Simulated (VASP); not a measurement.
# Mg2Ge2N (P6/mmm) in VASP: notebook, part 2 of 2

VASP 6.6.1.

### Step 3. Relaxation of cell and atoms, PBE

This run uses another cell than the first one, of 25.01 Å³/atom.

INCAR

```
SYSTEM = Mg2Ge2N
ALGO = Normal
EDIFF = 1E-6
EDIFFG = -0.01
ENCUT = 600
GGA = PE
IBRION = 2
ISIF = 3
ISMEAR = 0
LASPH = .True.
LCHARG = .False.
LREAL = .False.
LWAVE = .False.
NELM = 100
NSW = 100
PREC = Accurate
SIGMA = 0.1
```

KPOINTS

```
k-points
0
Gamma
  12 12 6
  0 0 0
```

POSCAR

```
Mg2Ge2N
1.0
    4.3177731903      0.0000000000      0.0000000000
   -2.1588865951      3.7393012705      0.0000000000
    0.0000000000      0.0000000000      7.7445290546
Mg Ge N
2 2 1
Direct
    0.0000000000      0.0000000000      0.7553148438
    0.0000000000      0.0000000000      0.2446851562
    0.3333333333      0.6666666667      0.5000000000
    0.6666666667      0.3333333333      0.5000000000
    0.0000000000      0.0000000000      0.0000000000
```

Potentials or basis: VASP PAW PBE potentials, release 64 (Mg, Ge_d, N).

The run is started by

```console
$ cat potpaw_PBE.64/Mg/POTCAR potpaw_PBE.64/Ge_d/POTCAR potpaw_PBE.64/N/POTCAR > POTCAR
$ mpirun -np 1 vasp_std > vasp.out
```

OUTCAR:

```text
SYSTEM = Mg2Ge2N
   EDIFF = 1E-6
   EDIFFG = -0.01
   ENCUT = 600
   GGA = PE
   IBRION = 2
   ISIF = 3
   ISMEAR = 0
   LASPH = .True.
   LREAL = .False.
   NELM = 100
   NSW = 100
   PREC = Accurate

 ion  position               nearest neighbor table
   1  0.000  0.000  0.755-   5 1.89   4 3.18   3 3.18   3 3.18   4 3.18   4 3.18   3 3.18
   2  0.000  0.000  0.245-   5 1.89   4 3.18   3 3.18   3 3.18   4 3.18   4 3.18   3 3.18
   3  0.333  0.667  0.500-   4 2.49   4 2.49   4 2.49   1 3.18   2 3.18   2 3.18   1 3.18   2 3.18
                             1 3.18
   4  0.667  0.333  0.500-   3 2.49   3 2.49   3 2.49   1 3.18   2 3.18   1 3.18   2 3.18   1 3.18
                             2 3.18
   5  0.000  0.000  0.000-   1 1.89   2 1.89

  LATTYP: Found a hexagonal cell.
 ALAT       =     4.3177731903
 C/A-ratio  =     1.7936396178

[... 391 lines left out ...]
  free energy    TOTEN  =       -17.23019174 eV

  energy without entropy =      -17.18930305  energy(sigma->0) =      -17.20974739

 E-fermi :   1.4574     XC(G=0):  -8.1239

 val. band max:        1.4559411189   @ k =   0.4167   0.1667   0.3333
 cond. band min:       1.4582595772   @ k =   0.0833   0.0000   0.0000
 fundamental gap:      0.0023184584
 Fermi energy:         1.4574384289

 k-point     1 :       0.0000    0.0000    0.0000
  band No.  band energies     occupation
      1     -23.2648      2.00000
      2     -23.2648      2.00000
      3     -23.2335      2.00000
      4     -23.2042      2.00000
      5     -23.2042      2.00000
      6     -23.1672      2.00000
[... 589 lines left out ...]
     21       4.3667      0.00000
     22       5.2003      0.00000

 [... further k-points ...]

------------------------ aborting loop because EDIFF is reached ----------------------------------------

  FORCE on cell =-STRESS in cart. coord.  units (eV):
  Direction    XX          YY          ZZ          XY          YZ          ZX
  --------------------------------------------------------------------------------------
  -------------------------------------------------------------------------------------
  Total        0.0044529      0.0044529     -0.0057775      0.0000000      0.0000000      0.0000000
  in kB        0.0567241      0.0567241     -0.0735966      0.0000000      0.0000000      0.0000000
  external PRESSURE =       0.0132839 kB  Pullay stress =       0.0000000 kB
[... 20 lines left out ...]
  FREE ENERGIE OF THE ION-ELECTRON SYSTEM (eV)
  ---------------------------------------------------
  free  energy   TOTEN  =       -17.2301917414 eV

  energy  without entropy=      -17.1893030455  energy(sigma->0) =      -17.20974739

 reached required accuracy - stopping structural energy minimisation
```

Wall time 17 min (1 thread of Intel Xeon 6975P-C (Granite Rapids), shared host); peak memory 0.48 GiB.

What came out:

| Item | Value |
| --- | --- |
| Free energy | -17.2302 eV |
| Relaxed volume | 25.15 Å³/atom |
| Relaxed cell | a = 4.402 Å, b = 4.402 Å, c = 7.494 Å, α = 90.00°, β = 90.00°, γ = 120.00° |
| Space group after relaxing (to 0.1 Å) | P6/mmm (No. 191) |
| Energy gained by relaxing | 11.0 meV/atom |
| Ionic steps | 16 |
| Pressure after relaxing | 0.0 GPa |
| Largest force after relaxing | 0.009 eV/Å |
| Band gap on the k mesh | zero (an odd number of electrons rules out a gap without spin polarisation) |

Forces in eV/Å, atoms in the order of the input:
```
Mg   0.000  0.000 -0.009
Mg   0.000  0.000  0.009
Ge   0.000  0.000  0.000
Ge   0.000  0.000  0.000
N    0.000  0.000  0.000
```

The path:
| step | energy change (eV) | largest force (eV/Å) | pressure (GPa) | volume (Å³) |
| --- | --- | --- | --- | --- |
| 1 | 0.0000 | 0.4136 | 0.69 | 125.04 |
| 2 | -0.0289 | 0.2090 | -0.15 | 127.00 |
| 3 | -0.0373 | 0.0426 | -0.81 | 128.62 |
| 4 | -0.0486 | 0.2591 | -0.05 | 126.86 |
| 5 | -0.0486 | 0.2544 | -0.10 | 126.89 |
| 6 | -0.0545 | 0.0603 | 0.08 | 125.73 |
| 7 | -0.0547 | 0.0189 | 0.05 | 125.47 |
| 8 | -0.0547 | 0.0020 | 0.08 | 125.36 |
| 9 | -0.0547 | 0.0078 | 0.09 | 125.40 |
| 10 | -0.0547 | 0.0130 | 0.08 | 125.43 |
| 11 | -0.0548 | 0.0040 | -0.03 | 125.67 |
| 12 | -0.0548 | 0.0033 | 0.00 | 125.67 |
| 13 | -0.0549 | 0.0152 | 0.00 | 125.73 |
| 14 | -0.0549 | 0.0146 | 0.01 | 125.73 |
| 15 | -0.0549 | 0.0087 | -0.10 | 125.78 |
| 16 | -0.0549 | 0.0091 | 0.00 | 125.77 |

Final structure:
```
CELL_PARAMETERS angstrom
4.40231 0.00000 0.00000
-2.20115 3.81251 0.00000
0.00000 0.00000 7.49375
ATOMIC_POSITIONS crystal
Mg 0.00000 0.00000 0.74524
Mg 0.00000 0.00000 0.25476
Ge 0.33333 0.66667 0.50000
Ge 0.66667 0.33333 0.50000
N 0.00000 0.00000 0.00000
```

Levels at points of the mesh, in eV from the Fermi level:
| k point | band 16 | band 17 | band 18 | band 19 | band 20 | band 21 |
| --- | --- | --- | --- | --- | --- | --- |
| (0.00, 0.00, 0.00) | -1.98 | -1.33 | 0.07 | 0.07 | 1.14 | 1.14 |
| (0.50, 0.00, 0.00) | -2.01 | -1.97 | -0.75 | -0.18 | -0.02 | 4.00 |
| (0.00, 0.00, 0.50) | -1.98 | -1.98 | 0.11 | 0.11 | 1.04 | 1.04 |
| (0.50, 0.00, 0.50) | -2.26 | -1.27 | -0.86 | -0.22 | -0.07 | 3.64 |

Caveat: an odd number of electrons without spin polarisation forces a metal; a magnetic or distorted state may lie lower.
